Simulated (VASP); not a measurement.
Input of a VASP 6.6.1 run:

File INCAR:

```
ALGO = Normal ; EDIFF = 1E-6
ENCUT = 500 ; GGA = PE
GGA_COMPAT = False ; ISIF = 2
ISMEAR = 0 ; LASPH = True
LCHARG = True ; LELF = True
LREAL = False ; LVHAR = True
LWAVE = False ; NBANDS = 24
NELM = 120 ; PREC = Accurate
SIGMA = 0.2
```

Contents of KPOINTS:

```
k-points
0
Gamma
  4 4 3
```

File POSCAR:

```
Si5P2
1.0
    5.0575669530      0.0000000000      0.0000000000
   -2.5287834765      4.3799814626      0.0000000000
    0.0000000000      0.0000000000      8.8365303160
Si P
5 2
Direct
    0.5000000000      0.0000000000      0.0000000000
    0.0000000000      0.5000000000      0.0000000000
    0.5000000000      0.5000000000      0.0000000000
    0.0000000000      0.0000000000      0.0000000000
    0.0000000000      0.0000000000      0.5000000000
    0.0000000000      0.0000000000      0.2653263737
    0.0000000000      0.0000000000      0.7346736263
```

Potentials or basis: VASP PAW PBE potentials, release 64 (Si, P).

Command:

```bash
$ cat potpaw_PBE.64/Si/POTCAR potpaw_PBE.64/P/POTCAR > POTCAR
$ mpirun -np 1 vasp_std > vasp.out
```

(1) Estimate the band gap on the k mesh.

(2) What does it give for the largest force?

(3) What does it give for the pressure?

Answers

(1) zero (bands 15 and 16 overlap by 1.51 eV).

(2) 0.038 eV/Å.

(3) -0.1 GPa.

Timing: the PBE single point behind this (7 atoms in its input) took 42 s of wall time on one MPI rank of Intel Xeon 8481C. The host was shared with other jobs, which can slow a run.
